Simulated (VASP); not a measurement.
# Ni (Fm-3m) in VASP: further runs

The runs below take Ni through single point, with r2SCAN.

Program: VASP 6.6.1. These are calculated values, not measurements. Logs are shortened: lines on timing, memory, paths and dates and some standing lists are left out, and cuts for length are marked.

**1. The cell of the first run**

The structure is cubic, space group Fm-3m (No. 225). The conventional cell has a = 3.532 Å, b = 3.532 Å, c = 3.532 Å, α = 90.00°, β = 90.00°, γ = 90.00°. Ni (site symmetry m-3m) has 12 Ni at 2.50 Å within 3.3 Å.

**2. Single point, r2SCAN, collinear spin, antiferromagnetic start**

File POSCAR:

```
Ni
1.0
    0.0000000000      1.7659800000      1.7659800000
    1.7659800000      0.0000000000      1.7659800000
    3.5319600000      3.5319600000      0.0000000000
Ni
2
Direct
    0.0000000000      0.0000000000      0.0000000000
    0.0000000000      0.0000000000      0.5000000000
```

File INCAR.step1:

```
SYSTEM = Ni
ALGO = Normal
EDIFF = 1E-4
ENCUT = 520
GGA = PE
ISMEAR = -1
ISPIN = 2
LASPH = .True.
LCHARG = .False.
LMAXMIX = 4
LREAL = .False.
LWAVE = .True.
MAGMOM = 2 -2
NBANDS = 21
NELM = 150
PREC = Accurate
SIGMA = 0.05
```

File INCAR.step2:

```
SYSTEM = Ni
ALGO = Normal
EDIFF = 1E-6
ENCUT = 520
ISIF = 2
ISMEAR = -1
ISPIN = 2
ISTART = 1
LASPH = .True.
LCHARG = .False.
LMAXMIX = 4
LMIXTAU = .True.
LORBIT = 11
LREAL = .False.
LWAVE = .False.
MAGMOM = 2 -2
METAGGA = R2SCAN
NBANDS = 21
NELM = 150
PREC = Accurate
SIGMA = 0.05
```

File KPOINTS:

```
k-points
0
Gamma
  12 12 6
  0 0 0
```

Potentials or basis: VASP PAW PBE potentials, release 64 (Ni).

Run with:

```bash
cat potpaw_PBE.64/Ni/POTCAR > POTCAR
cp INCAR.step1 INCAR
mpirun -np 1 vasp_std > vasp.out
cp INCAR.step2 INCAR
mpirun -np 1 vasp_std > vasp.out
```

OUTCAR:

```text
SYSTEM = Ni
   EDIFF = 1E-6
   ENCUT = 520
   ISIF = 2
   ISMEAR = -1
   ISPIN = 2
   ISTART = 1
   LASPH = .True.
   LORBIT = 11
   LREAL = .False.
   METAGGA = R2SCAN
   NELM = 150
   PREC = Accurate

 ion  position               nearest neighbor table
   1  0.000  0.000  0.000-   2 2.50   2 2.50   2 2.50   2 2.50   2 2.50   2 2.50
   2  0.000  0.000  0.500-   1 2.50   1 2.50   1 2.50   1 2.50   1 2.50   1 2.50

  LATTYP: Found a trigonal (rhomboedric) cell.
 ALAT       =     4.3257498960
 COS(alpha) =     0.8333333333

  Lattice vectors:

 A1 = (   3.5319600000,   1.7659800000,  -1.7659800000)
 A2 = (   1.7659800000,   1.7659800000,  -3.5319600000)
 A3 = (   1.7659800000,   3.5319600000,  -1.7659800000)

Analysis of symmetry for initial positions (statically):
=====================================================================
 Subroutine PRICEL returns following result:

  LATTYP: Found a face centered cubic cell.
 ALAT       =     3.5319600000
[... 12 lines left out ...]
 Subroutine GETGRP returns: Found 12 space group operations
 (whereof 12 operations were pure point group operations)
 out of a pool of 12 trial point group operations.

The static configuration has the point symmetry D_3d.

Analysis of symmetry for dynamics (positions and initial velocities):
=====================================================================
 Subroutine PRICEL returns following result:

  LATTYP: Found a face centered cubic cell.
 ALAT       =     3.5319600000
[... 12 lines left out ...]
 Subroutine GETGRP returns: Found 12 space group operations
 (whereof 12 operations were pure point group operations)
 out of a pool of 12 trial point group operations.

The dynamic configuration has the point symmetry D_3d.

Analysis of structural, dynamic, and magnetic symmetry:
=====================================================================
 Subroutine PRICEL returns following result:

  LATTYP: Found a face centered cubic cell.
 ALAT       =     3.5319600000
[... 12 lines left out ...]
 Subroutine GETGRP returns: Found 12 space group operations
 (whereof 12 operations were pure point group operations)
 out of a pool of 12 trial point group operations.

The overall configuration has the point symmetry D_3d.

 Subroutine INISYM returns: Found 12 space group operations
 (whereof 12 operations are pure point group operations),
 and found     2 'primitive' translations

----------------------------------------------------------------------------------------

                                     Primitive cell

  volume of cell :      11.0151

  direct lattice vectors                    reciprocal lattice vectors
     0.000000000  1.765980000  1.765980000    -0.283128914  0.283128914  0.283128914
     1.765980000  0.000000000  1.765980000     0.283128914 -0.283128914  0.283128914
     1.765980000  1.765980000  0.000000000     0.283128914  0.283128914 -0.283128914

  length of vectors
     2.497472867  2.497472867  2.497472867     0.490393665  0.490393665  0.490393665

  position of ions in fractional coordinates (direct lattice)
     0.000000000  0.000000000  0.000000000

  ion indices of the primitive-cell ions
   primitive index   ion index
                 1           1

----------------------------------------------------------------------------------------

 KPOINTS: k-points

Automatic generation of k-mesh.
 Grid dimensions read from file:
 generate k-points for:   12   12    6

 Generating k-lattice:

  Cartesian coordinates                     Fractional coordinates (reciprocal lattice)
    -0.023594076  0.023594076  0.023594076     0.083333333  0.000000000  0.000000000
     0.023594076 -0.023594076  0.023594076     0.000000000  0.083333333  0.000000000
     0.023594076  0.023594076 -0.023594076     0.000000000  0.000000000  0.166666667

  Length of vectors
     0.040866139  0.040866139  0.040866139

  Shift w.r.t. Gamma in fractional coordinates (k-lattice)
     0.000000000  0.000000000  0.000000000

[... 11 lines left out ...]
|                                                                             |
|        The reciprocal lattice is rhombohedral (trigonal),                   |
|        whereas your k-lattice is body-centered cubic.                       |
|                                                                             |
|     Results are often still useful ...                                      |
|                                                                             |
 -----------------------------------------------------------------------------

 Subroutine IBZKPT returns following result:
 ===========================================

 Found     98 irreducible k-points:

 Following reciprocal coordinates:
            Coordinates               Weight
  0.000000  0.000000  0.000000      1.000000
  0.083333  0.000000  0.000000      6.000000
  0.166667  0.000000  0.000000      6.000000
  0.250000  0.000000  0.000000      6.000000
  0.333333  0.000000  0.000000      6.000000
  0.416667  0.000000  0.000000      6.000000
[... 16 lines left out ...]
  0.500000  0.166667  0.000000     12.000000
 -0.416667  0.166667  0.000000     12.000000
 [... further k-points ...]
   k-points           NKPTS =     98   k-points in BZ     NKDIM =     98   number of bands    NBANDS=     21
   number of dos      NEDOS =    301   number of ions     NIONS =      2
   total plane-waves  NPLWV =  16000
   dimension x,y,z NGX =    20 NGY =   20 NGZ =   40
   dimension x,y,z NGXF=    40 NGYF=   40 NGZF=   80
   ions per type =               2
   NGX,Y,Z   is equivalent  to a cutoff of  13.31, 13.31, 13.31 a.u.
   NGXF,Y,Z  is equivalent  to a cutoff of  26.63, 26.63, 26.63 a.u.
 SYSTEM =  Ni
   PREC   = accura    normal or accurate (medium, high low for compatibility)
   ISTART =      1    job   : 0-new  1-cont  2-samecut
   ICHARG =      0    charge: 1-file 2-atom 10-const
   ISPIN  =      2    spin polarized calculation?
   LNONCOLLINEAR =      F non collinear calculations
   LSORBIT =      F    spin-orbit coupling
   LASPH  =      T    aspherical Exc in radial PAW
   ENCUT  =  520.0 eV  38.22 Ry    6.18 a.u.   4.64  4.64  9.29*2*pi/ulx,y,z
   NELM   =    150;   NELMIN=  2; NELMDL=  0     # of ELM steps
   EDIFF  = 0.1E-05   stopping-criterion for ELM
   LREAL  =      F    real-space projection
   EDIFFG = 0.1E-04   stopping-criterion for IOM
   NSW    =      0    number of steps for IOM
   IBRION =     -1    ionic relax: 0-MD 1-quasi-New 2-CG
   NFREE  =      0    steps in history (QN), initial steepest desc. (CG)
   ISIF   =      2    stress and relaxation
   ISYM   =      2    0-nonsym 1-usesym 2-fastsym
   POTIM  = 0.5000    time-step for ionic-motion
   TEBEG  =    0.0;   TEEND  =   0.0 temperature during run
   PSTRESS=    0.0 pullay stress
   NELECT =      20.0000    total number of electrons
   NUPDOWN=      -1.0000    fix difference up-down
   EMIN   =  10.00;   EMAX   =-10.00  energy-range for DOS
   EFERMI =   0.00;   METHOD = LEGACY
   ISMEAR =    -1;   SIGMA  =   0.05  broadening in eV -4-tet -1-fermi 0-gaus
   EFERMI_NEDOS =   21; number of points for ismear=-14 and -15
   IALGO  =     38    algorithm
   IMIX   =      4    mixing-type and parameters
     AMIX     =   0.40;   BMIX     =  1.00
     AMIX_MAG =   1.60;   BMIX_MAG =  1.00
  volume/ion in A,a.u.               =      11.02        74.33
  Fermi-wavevector in a.u.,A,eV,Ry     =   1.585182  2.995559 34.188734  2.512801
  Thomas-Fermi vector in A             =   2.684686
   LORBIT       =     11    0 simple, 1 ext, 2 COOP (PROOUT), +10 PAW based schemes
   METAGGA = R2SCAN    functional components
   LHFCALC =     F    Hartree Fock is set to
   AEXX    =    0.0000 exact exchange contribution
   IVDW    =     0    specifies the selected vdW correction
   LEPSILON=     F    determine dielectric tensor
   LRPA    =     F    only Hartree local field effects (RPA)
 spin polarized calculation
  energy-cutoff  :      520.00
  volume of cell :       22.03
 maximum number of plane-waves:       609
   NGX =  9   NGY =  9   NGZ = 19

 number of electron      20.0000020 magnetization      -0.0000000

 number of electron      20.0000020 magnetization       0.0000000

 Free energy of the ion-electron system (eV)
  ---------------------------------------------------
  ext. energy  EPLUGINS =         0.00000000
  ---------------------------------------------------
  free energy    TOTEN  =       -23.69900637 eV

  energy without entropy =      -23.67363323  energy(sigma->0) =      -23.68631980

 E-fermi :   8.9109     XC(G=0): -14.2799

 val. band max:        8.9083120591   @ k =   0.3333   0.1667   0.1667
 cond. band min:       8.9173208058   @ k =  -0.2500   0.0833   0.0000
 fundamental gap:      0.0090087467
 Fermi energy:         8.9108576282

 spin component 1

 k-point     1 :       0.0000    0.0000    0.0000
  band No.  band energies     occupation
      1      -0.2784      1.00000
      2       4.2620      1.00000
      3       6.5784      1.00000
      4       6.5785      1.00000
      5       7.0343      1.00000
      6       7.1142      1.00000
[... 565 lines left out ...]
     20      32.8010      0.00000
     21      37.9797      0.00000

 [... further k-points ...]

 spin component 2

 k-point     1 :       0.0000    0.0000    0.0000
  band No.  band energies     occupation
      1      -0.2784      1.00000
      2       4.2620      1.00000
      3       6.5784      1.00000
      4       6.5785      1.00000
      5       7.0343      1.00000
      6       7.1142      1.00000
[... 565 lines left out ...]
     20      32.8010      0.00000
     21      37.9797      0.00000

 [... further k-points ...]
[... 5 lines left out ...]
  --------------------------------------------------------------------------------------
  -------------------------------------------------------------------------------------
  Total       -1.2835724     -1.2835724     -1.2835724      0.1148884     -0.1148884     -0.1148884
  in kB      -93.3498472    -93.3498472    -93.3498472      8.3554449     -8.3554449     -8.3554449
  external PRESSURE =     -93.3498472 kB  Pullay stress =       0.0000000 kB

 VOLUME and BASIS-vectors are now :
 -----------------------------------------------------------------------------
  energy-cutoff  :      520.00
  volume of cell :       22.03
      direct lattice vectors                 reciprocal lattice vectors
     0.000000000  1.765980000  1.765980000    -0.283128914  0.283128914  0.283128914
     1.765980000  0.000000000  1.765980000     0.283128914 -0.283128914  0.283128914
     3.531960000  3.531960000  0.000000000     0.141564457  0.141564457 -0.141564457

 POSITION                                       TOTAL-FORCE (eV/Angst)
 -----------------------------------------------------------------------------------
      0.00000      0.00000      0.00000         0.000000      0.000000      0.000000
      1.76598      1.76598      0.00000        -0.000000     -0.000000     -0.000000
 -----------------------------------------------------------------------------------
    total drift:                               -0.000000     -0.000000      0.000000

  FREE ENERGIE OF THE ION-ELECTRON SYSTEM (eV)
  ---------------------------------------------------
  free  energy   TOTEN  =       -23.6990063666 eV

  energy  without entropy=      -23.6736332314  energy(sigma->0) =      -23.68631980

 total charge

# of ion       s       p       d       tot
------------------------------------------
    1        0.503   0.499   8.326   9.328
    2        0.503   0.499   8.326   9.328
--------------------------------------------------
tot          1.007   0.997  16.651  18.655

 magnetization (x)

# of ion       s       p       d       tot
------------------------------------------
    1       -0.003  -0.002   0.501   0.496
    2        0.003   0.002  -0.501  -0.496
--------------------------------------------------
tot          0.000   0.000   0.000   0.000
```

Run time: 3.4 min. Hardware: 1 thread of Intel Xeon 6975P-C (Granite Rapids), shared host; peak memory 0.2 GiB.

Results:

```
Free energy                                           : -23.6990 eV
Pressure                                              : -9.3 GPa
Band gap on the k mesh                                : zero (filled and empty bands overlap)
Net moment                                            : 0.00 μB per cell
Site moments                                          : Ni +0.50, -0.50 μB
Valence electrons inside the program's atomic spheres : Ni 9.33
```

Stress tensor (GPa, compression positive):
```
-9.33  0.84 -0.84
 0.84 -9.33 -0.84
-0.84 -0.84 -9.33
```

Levels at points of the mesh, in eV from the Fermi level:
Spin up:
```tsv
k point	band 7	band 8	band 9	band 10	band 11	band 12	band 13	band 14
(0.00, 0.00, 0.00)	-1.80	-0.87	-0.87	-0.23	-0.19	-0.19	6.18	23.04
(0.50, 0.00, 0.00)	-0.47	-0.25	-0.13	0.37	0.43	2.61	6.15	9.67
(0.00, 0.00, 0.50)	-1.38	-1.38	-0.99	-0.99	-0.71	-0.71	14.94	15.14
(0.50, 0.00, 0.50)	-1.35	-1.08	-0.55	0.36	2.28	2.89	8.87	9.00
```
Spin down:
```tsv
k point	band 6	band 7	band 8	band 9	band 10	band 11	band 12	band 13	band 14	band 15
(0.00, 0.00, 0.00)	-1.80	-1.80	-0.87	-0.87	-0.23	-0.19	-0.19	6.18	23.04	24.54
(0.50, 0.00, 0.00)	-0.59	-0.47	-0.25	-0.13	0.37	0.43	2.61	6.15	9.67	15.56
(0.00, 0.00, 0.50)	-1.78	-1.38	-1.38	-0.99	-0.99	-0.71	-0.71	14.94	15.14	24.64
(0.50, 0.00, 0.50)	-1.52	-1.35	-1.08	-0.55	0.36	2.28	2.89	8.87	9.00	15.11
```

Caveat: the cell stands under tension; the antiferromagnetic order is the one typed at the start, and another may lie lower; the PAW data sets were made with another functional, which shifts forces and pressure a little.

**3. Single point, r2SCAN, collinear spin, ferromagnetic start**

POSCAR is that of step 2.

File INCAR.step1:

```
SYSTEM = Ni
  PREC = Accurate
  ENCUT = 520
  ISMEAR = -1
  SIGMA = 0.05
  LREAL = .False.
  LASPH = .True.
  NELM = 150
  ISPIN = 2
  MAGMOM = 0.9 0.9
  LMAXMIX = 4
  NBANDS = 21
  GGA = PE
  ALGO = Normal
  EDIFF = 1E-4
  LWAVE = .True.
  LCHARG = .False.
```

File INCAR.step2:

```
SYSTEM = Ni
  PREC = Accurate
  ENCUT = 520
  EDIFF = 1E-6
  ISMEAR = -1
  SIGMA = 0.05
  LREAL = .False.
  LASPH = .True.
  NELM = 150
  ALGO = Normal
  ISIF = 2
  LWAVE = .False.
  LCHARG = .False.
  ISPIN = 2
  MAGMOM = 0.9 0.9
  LORBIT = 11
  LMAXMIX = 4
  METAGGA = R2SCAN
  LMIXTAU = .True.
  NBANDS = 21
  ISTART = 1
```

File KPOINTS:

```
regular mesh
0
Gamma
  12 12 6
  0 0 0
```

Potentials or basis: VASP PAW PBE potentials, release 64 (Ni).

Run with:

```bash
cat potpaw_PBE.64/Ni/POTCAR > POTCAR
cp INCAR.step1 INCAR
mpirun -np 1 vasp_std > vasp.out
cp INCAR.step2 INCAR
mpirun -np 1 vasp_std > vasp.out
```

Wall time 3 min (1 thread of Intel Xeon 6975P-C (Granite Rapids), shared host); peak memory 0.2 GiB.

It converged, with:

| Item | Value |
| --- | --- |
| Free energy | -23.8796 eV |
| Pressure | -8.7 GPa |
| Net moment | 1.46 μB per cell |
| Site moments | Ni +0.76 μB |
| Valence electrons inside the program's atomic spheres | Ni 9.32 |

Levels at points of the mesh, in eV from the Fermi level:
Spin up:
```csv
k point,band 8,band 9,band 10,band 11,band 12,band 13,band 14,band 15
"(0.00, 0.00, 0.00)",-1.64,-1.64,-1.07,-1.07,-0.37,5.55,22.89,24.44
"(0.50, 0.00, 0.00)",-1.01,-1.01,-0.95,-0.37,2.48,5.55,9.24,15.29
"(0.00, 0.00, 0.50)",-2.67,-1.61,-1.61,-1.61,-1.61,14.68,14.68,24.52
"(0.50, 0.00, 0.50)",-1.99,-1.03,-1.03,2.04,2.04,8.53,8.53,14.85
```
Spin down:
```csv
k point,band 7,band 8,band 9,band 10,band 11,band 12
"(0.00, 0.00, 0.00)",-1.56,-0.89,-0.89,-0.61,0.19,0.19
"(0.50, 0.00, 0.00)",-0.16,0.19,0.19,0.56,0.56,2.21
"(0.00, 0.00, 0.50)",-1.54,-1.54,-0.59,-0.59,-0.59,-0.59
"(0.50, 0.00, 0.50)",-1.04,-1.04,0.28,0.28,2.58,2.58
```

Caveat: the cell stands under tension; the PAW data sets were made with another functional, which shifts forces and pressure a little.

(Continued in part 2 of 2.)

The gap in the log of VASP goes by the Fermi energy; the results here count the filled bands.